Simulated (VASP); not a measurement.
# BaTe (Pm-3m) in VASP: single point with PBEsol

Aim: the single point of BaTe with PBEsol.

All numbers are computed with VASP 6.6.1; they aren't measurements. Logs are shortened: lines on timing, memory, paths and dates and some standing lists are left out, and cuts for length are marked.

## (1) The cell of the first run

The structure is cubic, space group Pm-3m (No. 221). The conventional cell has a = 4.157 Å, b = 4.157 Å, c = 4.157 Å, α = 90.00°, β = 90.00°, γ = 90.00°. Ba (site symmetry m-3m) has 8 Te at 3.60 Å and 6 Ba at 4.16 Å within 4.7 Å. Within 4.7 Å of Te (site symmetry m-3m) lie 8 Ba at 3.60 Å and 6 Te at 4.16 Å.

## (2) Single point, PBEsol (Sr replaced by Ba, lengths x 1.036, strained)

Contents of INCAR:

```
SYSTEM = BaTe
PREC = Accurate ; ENCUT = 520
EDIFF = 1E-6 ; ISMEAR = 0
SIGMA = 0.1 ; LREAL = .False.
LASPH = .True. ; NELM = 100
ALGO = Normal ; ISIF = 2
LWAVE = .False. ; LCHARG = .False.
GGA = PS ; NBANDS = 15
```

Contents of KPOINTS:

```
regular mesh
0
Gamma
  4 4 4
  0 0 0
```

Contents of POSCAR:

```
BaTe
1.0
    4.1566648035      0.0000000000      0.0000000000
    0.0000000000      4.1566648035      0.0000000000
    0.0000000000      0.0000000000      4.1566648035
Ba Te
1 1
Direct
    0.0000000000      0.0000000000      0.0000000000
    0.5000000000      0.5000000000      0.5000000000
```

Potentials or basis: VASP PAW PBE potentials, release 64 (Ba_sv, Te).

Command:

```console
> cat potpaw_PBE.64/Ba_sv/POTCAR potpaw_PBE.64/Te/POTCAR > POTCAR
> mpirun -np 1 vasp_std > vasp.out
```

OUTCAR:

```text
SYSTEM = BaTe
   PREC = Accurate
   ENCUT = 520
   EDIFF = 1E-6
   ISMEAR = 0
   LREAL = .False.
   LASPH = .True.
   NELM = 100
   ISIF = 2
   GGA = PS

 ion  position               nearest neighbor table
   1  0.000  0.000  0.000-   2 3.60   2 3.60   2 3.60   2 3.60   2 3.60   2 3.60   2 3.60   2 3.60

   2  0.500  0.500  0.500-   1 3.60   1 3.60   1 3.60   1 3.60   1 3.60   1 3.60   1 3.60   1 3.60

  LATTYP: Found a simple cubic cell.
 ALAT       =     4.1566648035

  Lattice vectors:

 A1 = (   4.1566648035,   0.0000000000,   0.0000000000)
 A2 = (   0.0000000000,   4.1566648035,   0.0000000000)
 A3 = (   0.0000000000,   0.0000000000,   4.1566648035)

Analysis of symmetry for initial positions (statically):
=====================================================================
 Subroutine PRICEL returns:
 Original cell was already a primitive cell.

 Routine SETGRP: Setting up the symmetry group for a
 simple cubic supercell.

 Subroutine GETGRP returns: Found 48 space group operations
 (whereof 48 operations were pure point group operations)
 out of a pool of 48 trial point group operations.

The static configuration has the point symmetry O_h .

Analysis of symmetry for dynamics (positions and initial velocities):
=====================================================================
 Subroutine PRICEL returns:
 Original cell was already a primitive cell.

 Routine SETGRP: Setting up the symmetry group for a
 simple cubic supercell.

 Subroutine GETGRP returns: Found 48 space group operations
 (whereof 48 operations were pure point group operations)
 out of a pool of 48 trial point group operations.

The dynamic configuration has the point symmetry O_h .

 Subroutine INISYM returns: Found 48 space group operations
 (whereof 48 operations are pure point group operations),
 and found     1 'primitive' translations

----------------------------------------------------------------------------------------

                                     Primitive cell

  volume of cell :      71.8183

  direct lattice vectors                    reciprocal lattice vectors
     4.156664804  0.000000000  0.000000000     0.240577494  0.000000000  0.000000000
     0.000000000  4.156664804  0.000000000     0.000000000  0.240577494  0.000000000
     0.000000000  0.000000000  4.156664804     0.000000000  0.000000000  0.240577494

  length of vectors
     4.156664804  4.156664804  4.156664804     0.240577494  0.240577494  0.240577494

  position of ions in fractional coordinates (direct lattice)
     0.000000000  0.000000000  0.000000000
     0.500000000  0.500000000  0.500000000

  ion indices of the primitive-cell ions
   primitive index   ion index
                 1           1
                 2           2

----------------------------------------------------------------------------------------

 KPOINTS: regular mesh

Automatic generation of k-mesh.
 Grid dimensions read from file:
 generate k-points for:    4    4    4

 Generating k-lattice:

  Cartesian coordinates                     Fractional coordinates (reciprocal lattice)
     0.060144373  0.000000000  0.000000000     0.250000000  0.000000000  0.000000000
     0.000000000  0.060144373  0.000000000     0.000000000  0.250000000  0.000000000
     0.000000000  0.000000000  0.060144373     0.000000000  0.000000000  0.250000000

  Length of vectors
     0.060144373  0.060144373  0.060144373

  Shift w.r.t. Gamma in fractional coordinates (k-lattice)
     0.000000000  0.000000000  0.000000000

 Subroutine IBZKPT returns following result:
 ===========================================

 Found     10 irreducible k-points:

 Following reciprocal coordinates:
            Coordinates               Weight
  0.000000  0.000000  0.000000      1.000000
  0.250000  0.000000  0.000000      6.000000
  0.500000  0.000000  0.000000      3.000000
  0.250000  0.250000  0.000000     12.000000
  0.500000  0.250000  0.000000     12.000000
  0.500000  0.500000  0.000000      3.000000
  0.250000  0.250000  0.250000      8.000000
  0.500000  0.250000  0.250000     12.000000
  0.500000  0.500000  0.250000      6.000000
  0.500000  0.500000  0.500000      1.000000
   k-points           NKPTS =     10   k-points in BZ     NKDIM =     10   number of bands    NBANDS=     15
   number of dos      NEDOS =    301   number of ions     NIONS =      2
   total plane-waves  NPLWV =  32768
   dimension x,y,z NGX =    32 NGY =   32 NGZ =   32
   dimension x,y,z NGXF=    64 NGYF=   64 NGZF=   64
   ions per type =               1   1
   NGX,Y,Z   is equivalent  to a cutoff of  12.80, 12.80, 12.80 a.u.
   NGXF,Y,Z  is equivalent  to a cutoff of  25.60, 25.60, 25.60 a.u.
 SYSTEM =  BaTe
   PREC   = accura    normal or accurate (medium, high low for compatibility)
   ISTART =      0    job   : 0-new  1-cont  2-samecut
   ICHARG =      2    charge: 1-file 2-atom 10-const
   ISPIN  =      1    spin polarized calculation?
   LNONCOLLINEAR =      F non collinear calculations
   LSORBIT =      F    spin-orbit coupling
   LASPH  =      T    aspherical Exc in radial PAW
   ENCUT  =  520.0 eV  38.22 Ry    6.18 a.u.   7.73  7.73  7.73*2*pi/ulx,y,z
   NELM   =    100;   NELMIN=  2; NELMDL= -5     # of ELM steps
   EDIFF  = 0.1E-05   stopping-criterion for ELM
   LREAL  =      F    real-space projection
   EDIFFG = 0.1E-04   stopping-criterion for IOM
   NSW    =      0    number of steps for IOM
   IBRION =     -1    ionic relax: 0-MD 1-quasi-New 2-CG
   NFREE  =      0    steps in history (QN), initial steepest desc. (CG)
   ISIF   =      2    stress and relaxation
   ISYM   =      2    0-nonsym 1-usesym 2-fastsym
   POTIM  = 0.5000    time-step for ionic-motion
   TEBEG  =    0.0;   TEEND  =   0.0 temperature during run
   PSTRESS=    0.0 pullay stress
   NELECT =      16.0000    total number of electrons
   NUPDOWN=      -1.0000    fix difference up-down
   EMIN   =  10.00;   EMAX   =-10.00  energy-range for DOS
   EFERMI =   0.00;   METHOD = LEGACY
   ISMEAR =     0;   SIGMA  =   0.10  broadening in eV -4-tet -1-fermi 0-gaus
   EFERMI_NEDOS =   21; number of points for ismear=-14 and -15
   IALGO  =     38    algorithm
   IMIX   =      4    mixing-type and parameters
     AMIX     =   0.40;   BMIX     =  1.00
     AMIX_MAG =   1.60;   BMIX_MAG =  1.00
  volume/ion in A,a.u.               =      35.91       242.33
  Fermi-wavevector in a.u.,A,eV,Ry     =   0.992437  1.875435 13.400815  0.984932
  Thomas-Fermi vector in A             =   2.124249
   LORBIT       =      0    0 simple, 1 ext, 2 COOP (PROOUT), +10 PAW based schemes
   GGA     = PS    functional components
   LHFCALC =     F    Hartree Fock is set to
   AEXX    =    0.0000 exact exchange contribution
   IVDW    =     0    specifies the selected vdW correction
   LEPSILON=     F    determine dielectric tensor
   LRPA    =     F    only Hartree local field effects (RPA)
 non-spin polarized calculation
 Gauss-broadening in eV      SIGMA  =   0.10
  energy-cutoff  :      520.00
  volume of cell :       71.82
 maximum number of plane-waves:      1956
 NGX is ok and might be reduce to    32
   NGX = 15   NGY = 15   NGZ = 15

 number of electron      16.0000001 magnetization

 Free energy of the ion-electron system (eV)
  ---------------------------------------------------
  ext. energy  EPLUGINS =         0.00000000
  ---------------------------------------------------
  free energy    TOTEN  =        -8.88539139 eV

  energy without entropy =       -8.88538039  energy(sigma->0) =       -8.88538589

 E-fermi :   4.5484     XC(G=0):  -9.2458

 val. band max:        4.3001855765   @ k =   0.5000   0.5000   0.0000
 cond. band min:       4.7889412913   @ k =   0.0000   0.0000   0.0000
 fundamental gap:      0.4887557148
 Fermi energy:         4.5484274533

 k-point     1 :       0.0000    0.0000    0.0000
  band No.  band energies     occupation
      1     -23.7099      2.00000
      2      -8.7179      2.00000
      3      -8.7179      2.00000
      4      -8.7179      2.00000
      5      -6.3575      2.00000
      6       3.9184      2.00000
      7       3.9184      2.00000
      8       3.9184      2.00000
      9       4.7889      0.00067
     10       4.7889      0.00067
     11       6.9269      0.00000
     12       8.9679      0.00000
     13       8.9679      0.00000
     14       8.9679      0.00000
     15      12.9256      0.00000

 k-point     2 :       0.2500    0.0000    0.0000
  band No.  band energies     occupation
      1     -23.6913      2.00000
      2      -9.1386      2.00000
      3      -8.6834      2.00000
      4      -8.6834      2.00000
      5      -5.8570      2.00000
      6       1.8071      2.00000
      7       3.5980      2.00000
      8       3.5980      2.00000
      9       5.1455      0.00000
     10       6.5818      0.00000
     11       8.8006      0.00000
     12       9.1696      0.00000
     13       9.2869      0.00000
     14       9.2869      0.00000
     15      10.4398      0.00000

 k-point     3 :       0.5000    0.0000    0.0000
  band No.  band energies     occupation
      1     -23.6725      2.00000
      2      -9.4741      2.00000
      3      -8.6483      2.00000
      4      -8.6483      2.00000
      5      -5.3775      2.00000
      6       0.5782      2.00000
      7       3.2944      2.00000
      8       3.2944      2.00000
      9       5.6602      0.00000
     10       8.9681      0.00000
     11       9.4076      0.00000
     12       9.4698      0.00000
     13       9.5187      0.00000
     14      10.1084      0.00000
     15      10.1084      0.00000
[... 91 lines left out ...]
 k-point     9 :       0.5000    0.5000    0.2500
  band No.  band energies     occupation
      1     -23.6210      2.00000
      2      -9.1206      2.00000
      3      -9.1206      2.00000
      4      -8.8388      2.00000
      5      -5.5058      2.00000
      6       1.5281      2.00000
      7       1.5281      2.00000
      8       2.2379      2.00000
      9       6.5345      0.00000
     10       8.0136      0.00000
     11       8.0136      0.00000
     12       9.4222      0.00000
     13      10.9257      0.00000
     14      11.6085      0.00000
     15      12.2189      0.00000

 k-point    10 :       0.5000    0.5000    0.5000
  band No.  band energies     occupation
      1     -23.6045      2.00000
      2      -9.0626      2.00000
      3      -9.0626      2.00000
      4      -9.0626      2.00000
      5      -5.2556      2.00000
      6       1.0413      2.00000
      7       1.0413      2.00000
      8       1.0413      2.00000
      9       9.1964      0.00000
     10       9.1964      0.00000
     11       9.1964      0.00000
     12      11.0224      0.00000
     13      11.0263      0.00000
     14      11.0263      0.00000
     15      11.0263      0.00000

------------------------ aborting loop because EDIFF is reached ----------------------------------------

  FORCE on cell =-STRESS in cart. coord.  units (eV):
  Direction    XX          YY          ZZ          XY          YZ          ZX
  --------------------------------------------------------------------------------------
  -------------------------------------------------------------------------------------
  Total        0.4380443      0.4380443      0.4380443      0.0000000      0.0000000      0.0000000
  in kB        9.7722274      9.7722274      9.7722274      0.0000000      0.0000000      0.0000000
  external PRESSURE =       9.7722274 kB  Pullay stress =       0.0000000 kB

 VOLUME and BASIS-vectors are now :
 -----------------------------------------------------------------------------
  energy-cutoff  :      520.00
  volume of cell :       71.82
      direct lattice vectors                 reciprocal lattice vectors
     4.156664804  0.000000000  0.000000000     0.240577494  0.000000000  0.000000000
     0.000000000  4.156664804  0.000000000     0.000000000  0.240577494  0.000000000
     0.000000000  0.000000000  4.156664804     0.000000000  0.000000000  0.240577494

 POSITION                                       TOTAL-FORCE (eV/Angst)
 -----------------------------------------------------------------------------------
      0.00000      0.00000      0.00000         0.000000      0.000000      0.000000
      2.07833      2.07833      2.07833         0.000000      0.000000      0.000000
 -----------------------------------------------------------------------------------
    total drift:                                0.000000      0.000000     -0.000000

  FREE ENERGIE OF THE ION-ELECTRON SYSTEM (eV)
  ---------------------------------------------------
  free  energy   TOTEN  =        -8.8853913864 eV

  energy  without entropy=       -8.8853803935  energy(sigma->0) =       -8.88538589
```

Wall time 7.3 s (1 thread of AMD EPYC 9R45 (Zen 5), shared host); peak memory 0.15 GiB.

What came out:

```
Free energy            : -8.8854 eV
Pressure               : 1.0 GPa
Band gap on the k mesh : 0.49 eV (least direct gap 0.79 eV)
```

Caveat: the cell differs from its parent crystal (Sr replaced by Ba, lengths x 1.036, strained); semilocal functionals underestimate gaps, and a narrow one can read as zero; the PAW data sets were made with another functional, which shifts forces and pressure a little; spin-orbit coupling is left out, which moves the levels of the heavy elements. A k mesh can miss the band edges.
